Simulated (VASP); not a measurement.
# AlGaN2 (P1) in VASP: single point with r2SCAN

Aim: the single point of AlGaN2 with r2SCAN.

Program: VASP 6.6.1. These are calculated values, not measurements. Logs are shortened: lines on timing, memory, paths and dates and some standing lists are left out, and cuts for length are marked.

## (1) The cell of the first run

The typed cell holds 4 atoms: a = 3.139 Å, b = 3.139 Å, c = 4.422 Å, α = 90.00°, β = 90.00°, γ = 90.00°.

## (2) Single point, r2SCAN (atom 3 (N) moved +0.120 Å along Cartesian [1 1 0])

Input file POSCAR:

```
AlGaN2
1.0
    3.1385264252      0.0000000000      0.0000000000
    0.0000000000      3.1385264252      0.0000000000
    0.0000000000      0.0000000000      4.4223567397
Al Ga N
1 1 2
Direct
    0.5000000000      0.5000000000      0.5000000000
    0.0000000000      0.0000000000      0.0000000000
    0.5270358768      0.0270358768      0.7390831718
    0.0000000000      0.5000000000      0.2609168282
```

Input file INCAR.step1:

```
SYSTEM = AlGaN2
PREC = Accurate
ENCUT = 660
ISMEAR = 0
SIGMA = 0.05
LREAL = .False.
LASPH = .True.
NELM = 120
NBANDS = 21
GGA = PE
ALGO = Normal
EDIFF = 1E-5
LWAVE = .True.
LCHARG = .False.
GGA_COMPAT = .False.
```

Input file INCAR.step2:

```
SYSTEM = AlGaN2
PREC = Accurate
ENCUT = 660
EDIFF = 1E-6
ISMEAR = 0
SIGMA = 0.05
LREAL = .False.
LASPH = .True.
NELM = 120
ALGO = Normal
ISIF = 2
LWAVE = .False.
LCHARG = .False.
METAGGA = R2SCAN
LMIXTAU = .True.
NBANDS = 21
ISTART = 1
GGA_COMPAT = .False.
```

Input file KPOINTS:

```
Automatic mesh
0
Gamma
  8 8 6
  0 0 0
```

Potentials or basis: VASP PAW PBE potentials, release 64 (Al, Ga_d, N).

Launch:

```bash
cat potpaw_PBE.64/Al/POTCAR potpaw_PBE.64/Ga_d/POTCAR potpaw_PBE.64/N/POTCAR > POTCAR
cp INCAR.step1 INCAR
mpirun -np 1 vasp_std > vasp.out
cp INCAR.step2 INCAR
mpirun -np 1 vasp_std > vasp.out
```

OUTCAR:

```text
SYSTEM = AlGaN2
   PREC = Accurate
   ENCUT = 660
   EDIFF = 1E-6
   ISMEAR = 0
   LREAL = .False.
   LASPH = .True.
   NELM = 120
   ISIF = 2
   METAGGA = R2SCAN
   ISTART = 1

 ion  position               nearest neighbor table
   1  0.500  0.500  0.500-   3 1.82   4 1.89   4 1.89   3 1.96   2 3.13   2 3.13   2 3.13   2 3.13
                             2 3.13   2 3.13   2 3.13   2 3.13
   2  0.000  0.000  0.000-   3 1.88   4 1.95   4 1.95   3 2.02   1 3.13   1 3.13   1 3.13   1 3.13
                             1 3.13   1 3.13   1 3.13   1 3.13
   3  0.527  0.027  0.739-   1 1.82   2 1.88   1 1.96   2 2.02
   4  0.000  0.500  0.261-   1 1.89   1 1.89   2 1.95   2 1.95

  LATTYP: Found a simple tetragonal cell.
 ALAT       =     3.1385264252
 C/A-ratio  =     1.4090551235

  Lattice vectors:

 A1 = (   3.1385264252,   0.0000000000,   0.0000000000)
 A2 = (   0.0000000000,   3.1385264252,   0.0000000000)
 A3 = (   0.0000000000,   0.0000000000,   4.4223567397)

Analysis of symmetry for initial positions (statically):
=====================================================================
 Subroutine PRICEL returns:
 Original cell was already a primitive cell.

 Routine SETGRP: Setting up the symmetry group for a
 simple tetragonal supercell.

 Subroutine GETGRP returns: Found  1 space group operations
 (whereof  1 operations were pure point group operations)
 out of a pool of 16 trial point group operations.

The static configuration has the point symmetry C_1 .

Analysis of symmetry for dynamics (positions and initial velocities):
=====================================================================
 Subroutine PRICEL returns:
 Original cell was already a primitive cell.

 Routine SETGRP: Setting up the symmetry group for a
 simple tetragonal supercell.

 Subroutine GETGRP returns: Found  1 space group operations
 (whereof  1 operations were pure point group operations)
 out of a pool of 16 trial point group operations.

The dynamic configuration has the point symmetry C_1 .

 Subroutine INISYM returns: Found  1 space group operations
 (whereof  1 operations are pure point group operations),
 and found     1 'primitive' translations

----------------------------------------------------------------------------------------

                                     Primitive cell

  volume of cell :      43.5618

  direct lattice vectors                    reciprocal lattice vectors
     3.138526425  0.000000000  0.000000000     0.318620864  0.000000000  0.000000000
     0.000000000  3.138526425  0.000000000     0.000000000  0.318620864  0.000000000
     0.000000000  0.000000000  4.422356740     0.000000000  0.000000000  0.226123775

  length of vectors
     3.138526425  3.138526425  4.422356740     0.318620864  0.318620864  0.226123775

  position of ions in fractional coordinates (direct lattice)
     0.500000000  0.500000000  0.500000000
     0.000000000  0.000000000  0.000000000
     0.527035877  0.027035877  0.739083172
     0.000000000  0.500000000  0.260916828

  ion indices of the primitive-cell ions
   primitive index   ion index
                 1           1
                 2           2
                 3           3
                 4           4

----------------------------------------------------------------------------------------

 KPOINTS: Automatic mesh

Automatic generation of k-mesh.
 Grid dimensions read from file:
 generate k-points for:    8    8    6

 Generating k-lattice:

  Cartesian coordinates                     Fractional coordinates (reciprocal lattice)
     0.039827608  0.000000000  0.000000000     0.125000000  0.000000000  0.000000000
     0.000000000  0.039827608  0.000000000     0.000000000  0.125000000  0.000000000
     0.000000000  0.000000000  0.037687296     0.000000000  0.000000000  0.166666667

  Length of vectors
     0.039827608  0.039827608  0.037687296

  Shift w.r.t. Gamma in fractional coordinates (k-lattice)
     0.000000000  0.000000000  0.000000000

 Subroutine IBZKPT returns following result:
 ===========================================

 Found    196 irreducible k-points:

 Following reciprocal coordinates:
            Coordinates               Weight
  0.000000  0.000000  0.000000      1.000000
  0.125000  0.000000  0.000000      2.000000
  0.000000  0.125000  0.000000      2.000000
  0.250000  0.000000  0.000000      2.000000
  0.000000  0.250000  0.000000      2.000000
  0.375000  0.000000  0.000000      2.000000
[... 16 lines left out ...]
 -0.250000  0.250000  0.000000      2.000000
  0.375000  0.250000  0.000000      2.000000
 [... further k-points ...]
   k-points           NKPTS =    196   k-points in BZ     NKDIM =    196   number of bands    NBANDS=     21
   number of dos      NEDOS =    301   number of ions     NIONS =      4
   total plane-waves  NPLWV =  31360
   dimension x,y,z NGX =    28 NGY =   28 NGZ =   40
   dimension x,y,z NGXF=    56 NGYF=   56 NGZF=   80
   ions per type =               1   1   2
   NGX,Y,Z   is equivalent  to a cutoff of  14.83, 14.83, 15.04 a.u.
   NGXF,Y,Z  is equivalent  to a cutoff of  29.66, 29.66, 30.07 a.u.
 SYSTEM =  AlGaN2
   PREC   = accura    normal or accurate (medium, high low for compatibility)
   ISTART =      1    job   : 0-new  1-cont  2-samecut
   ICHARG =      0    charge: 1-file 2-atom 10-const
   ISPIN  =      1    spin polarized calculation?
   LNONCOLLINEAR =      F non collinear calculations
   LSORBIT =      F    spin-orbit coupling
   LASPH  =      T    aspherical Exc in radial PAW
   ENCUT  =  660.0 eV  48.51 Ry    6.96 a.u.   6.57  6.57  9.26*2*pi/ulx,y,z
   NELM   =    120;   NELMIN=  2; NELMDL=  0     # of ELM steps
   EDIFF  = 0.1E-05   stopping-criterion for ELM
   LREAL  =      F    real-space projection
   EDIFFG = 0.1E-04   stopping-criterion for IOM
   NSW    =      0    number of steps for IOM
   IBRION =     -1    ionic relax: 0-MD 1-quasi-New 2-CG
   NFREE  =      0    steps in history (QN), initial steepest desc. (CG)
   ISIF   =      2    stress and relaxation
   ISYM   =      2    0-nonsym 1-usesym 2-fastsym
   POTIM  = 0.5000    time-step for ionic-motion
   TEBEG  =    0.0;   TEEND  =   0.0 temperature during run
   PSTRESS=    0.0 pullay stress
   NELECT =      26.0000    total number of electrons
   NUPDOWN=      -1.0000    fix difference up-down
   EMIN   =  10.00;   EMAX   =-10.00  energy-range for DOS
   EFERMI =   0.00;   METHOD = LEGACY
   ISMEAR =     0;   SIGMA  =   0.05  broadening in eV -4-tet -1-fermi 0-gaus
   EFERMI_NEDOS =   21; number of points for ismear=-14 and -15
   IALGO  =     38    algorithm
   IMIX   =      4    mixing-type and parameters
     AMIX     =   0.40;   BMIX     =  1.00
     AMIX_MAG =   1.60;   BMIX_MAG =  1.00
  volume/ion in A,a.u.               =      10.89        73.49
  Fermi-wavevector in a.u.,A,eV,Ry     =   1.378365  2.604732 25.849565  1.899889
  Thomas-Fermi vector in A             =   2.503433
   LORBIT       =      0    0 simple, 1 ext, 2 COOP (PROOUT), +10 PAW based schemes
   METAGGA = R2SCAN    functional components
   LHFCALC =     F    Hartree Fock is set to
   AEXX    =    0.0000 exact exchange contribution
   IVDW    =     0    specifies the selected vdW correction
   LEPSILON=     F    determine dielectric tensor
   LRPA    =     F    only Hartree local field effects (RPA)
 non-spin polarized calculation
 Gauss-broadening in eV      SIGMA  =   0.05
  energy-cutoff  :      660.00
  volume of cell :       43.56
 maximum number of plane-waves:      1715
 NGX is ok and might be reduce to    28
   NGX = 13   NGY = 13   NGZ = 19

 number of electron      26.0000004 magnetization

 Free energy of the ion-electron system (eV)
  ---------------------------------------------------
  ext. energy  EPLUGINS =         0.00000000
  ---------------------------------------------------
  free energy    TOTEN  =       -40.95387944 eV

  energy without entropy =      -40.95387944  energy(sigma->0) =      -40.95387944

 E-fermi :   5.7378     XC(G=0): -12.0763

 val. band max:        5.4707520299   @ k =   0.0000   0.0000   0.0000
 cond. band min:       8.7597905135   @ k =   0.0000   0.0000   0.0000
 fundamental gap:      3.2890384836
 Fermi energy:         5.7378446920

 k-point     1 :       0.0000    0.0000    0.0000
  band No.  band energies     occupation
      1     -10.9131      2.00000
      2      -9.3148      2.00000
      3      -7.9321      2.00000
      4      -7.9313      2.00000
      5      -7.8620      2.00000
      6      -7.7069      2.00000
[... 13 lines left out ...]
     20      19.4135      0.00000
     21      21.4254      0.00000

 k-point     2 :       0.1250    0.0000    0.0000
  band No.  band energies     occupation
      1     -10.7804      2.00000
      2      -9.3170      2.00000
      3      -7.9385      2.00000
      4      -7.9274      2.00000
      5      -7.8396      2.00000
      6      -7.7182      2.00000
[... 13 lines left out ...]
     20      19.2071      0.00000
     21      20.9016      0.00000

 k-point     3 :       0.0000    0.1250    0.0000
  band No.  band energies     occupation
      1     -10.7801      2.00000
      2      -9.3172      2.00000
      3      -7.9448      2.00000
      4      -7.9222      2.00000
      5      -7.8393      2.00000
      6      -7.7184      2.00000
[... 13 lines left out ...]
     20      19.2001      0.00000
     21      20.8895      0.00000

 k-point     4 :       0.2500    0.0000    0.0000
  band No.  band energies     occupation
      1     -10.4240      2.00000
      2      -9.3374      2.00000
      3      -7.9287      2.00000
      4      -7.9127      2.00000
      5      -7.7667      2.00000
      6      -7.7441      2.00000
[... 13 lines left out ...]
     20      18.6866      0.00000
     21      19.8385      0.00000

 k-point     5 :       0.0000    0.2500    0.0000
  band No.  band energies     occupation
      1     -10.4223      2.00000
      2      -9.3391      2.00000
      3      -7.9408      2.00000
      4      -7.9025      2.00000
      5      -7.7651      2.00000
      6      -7.7457      2.00000
[... 13 lines left out ...]
     20      18.6652      0.00000
     21      19.8658      0.00000

 k-point     6 :       0.3750    0.0000    0.0000
  band No.  band energies     occupation
      1      -9.9804      2.00000
      2      -9.4062      2.00000
      3      -7.9178      2.00000
      4      -7.8707      2.00000
      5      -7.7730      2.00000
      6      -7.5821      2.00000
[... 13 lines left out ...]
     20      18.2293      0.00000
     21      18.8947      0.00000

 k-point     7 :       0.0000    0.3750    0.0000
  band No.  band energies     occupation
      1      -9.9739      2.00000
      2      -9.4136      2.00000
      3      -7.9263      2.00000
      4      -7.8634      2.00000
      5      -7.7731      2.00000
      6      -7.5825      2.00000
[... 13 lines left out ...]
     20      18.1657      0.00000
     21      19.0111      0.00000
[... 291 lines left out ...]
      1      -9.6452      2.00000
      2      -9.4704      2.00000
      3      -7.9158      2.00000
      4      -7.8236      2.00000
      5      -7.8069      2.00000
      6      -7.2677      2.00000
[... 13 lines left out ...]
     20      18.7597      0.00000
     21      19.1706      0.00000

 k-point    21 :      -0.1250    0.5000    0.0000
  band No.  band energies     occupation
      1      -9.6144      2.00000
      2      -9.5032      2.00000
      3      -7.9185      2.00000
      4      -7.8203      2.00000
      5      -7.8069      2.00000
      6      -7.2690      2.00000
[... 13 lines left out ...]
     20      18.6908      0.00000
     21      19.2651      0.00000

 k-point    22 :       0.2500    0.2500    0.0000
  band No.  band energies     occupation
      1     -10.0203      2.00000
      2      -9.3116      2.00000
      3      -7.9197      2.00000
      4      -7.8431      2.00000
      5      -7.8036      2.00000
      6      -7.6333      2.00000
[... 13 lines left out ...]
     20      18.0808      0.00000
     21      19.2485      0.00000

 k-point    23 :      -0.2500    0.2500    0.0000
  band No.  band energies     occupation
      1     -10.0166      2.00000
      2      -9.3164      2.00000
      3      -7.9225      2.00000
      4      -7.8411      2.00000
      5      -7.8040      2.00000
      6      -7.6354      2.00000
[... 13 lines left out ...]
     20      18.1050      0.00000
     21      19.2583      0.00000

 k-point    24 :       0.3750    0.2500    0.0000
  band No.  band energies     occupation
      1      -9.6908      2.00000
      2      -9.3265      2.00000
      3      -7.8868      2.00000
      4      -7.8453      2.00000
      5      -7.7973      2.00000
      6      -7.3891      2.00000
[... 13 lines left out ...]
     20      18.9615      0.00000
     21      19.8463      0.00000

 [... further k-points ...]

------------------------ aborting loop because EDIFF is reached ----------------------------------------

  FORCE on cell =-STRESS in cart. coord.  units (eV):
  Direction    XX          YY          ZZ          XY          YZ          ZX
  --------------------------------------------------------------------------------------
  -------------------------------------------------------------------------------------
  Total        0.2392101      0.3009981      0.5135243     -0.1614160     -0.8682537      0.6746627
  in kB        8.7980146     11.0705446     18.8871424     -5.9367923    -31.9338942     24.8137241
  external PRESSURE =      12.9185672 kB  Pullay stress =       0.0000000 kB

 VOLUME and BASIS-vectors are now :
 -----------------------------------------------------------------------------
  energy-cutoff  :      660.00
  volume of cell :       43.56
      direct lattice vectors                 reciprocal lattice vectors
     3.138526425  0.000000000  0.000000000     0.318620864  0.000000000  0.000000000
     0.000000000  3.138526425  0.000000000     0.000000000  0.318620864  0.000000000
     0.000000000  0.000000000  4.422356740     0.000000000  0.000000000  0.226123775

 POSITION                                       TOTAL-FORCE (eV/Angst)
 -----------------------------------------------------------------------------------
      1.56926      1.56926      2.21118         0.219934      1.107423     -0.169961
      0.00000      0.00000      0.00000         0.901325      0.144114      0.150769
      1.65412      0.08485      3.26849        -1.337420     -1.468528     -0.065142
      0.00000      1.56926      1.15387         0.216161      0.216991      0.084334
 -----------------------------------------------------------------------------------
    total drift:                               -0.000080     -0.000954     -0.000018

  FREE ENERGIE OF THE ION-ELECTRON SYSTEM (eV)
  ---------------------------------------------------
  free  energy   TOTEN  =       -40.9538794407 eV

  energy  without entropy=      -40.9538794407  energy(sigma->0) =      -40.95387944
```

Wall time 20 min (1 thread of Oxide Virtual Turin-like, shared host); peak memory 0.34 GiB.

Results:

- Free energy: -40.9539 eV
- Pressure: 1.3 GPa
- Largest force: 1.987 eV/Å
- Band gap on the k mesh: 3.29 eV

Forces in eV/Å, atoms in the order of the input:
```
Al   0.220  1.107 -0.170
Ga   0.901  0.144  0.151
N   -1.337 -1.469 -0.065
N    0.216  0.217  0.084
```

Caveat: the cell differs from its parent crystal (atom 3 (N) moved +0.120 Å along Cartesian [1 1 0]); the PAW data sets were made with another functional, which shifts forces and pressure a little.
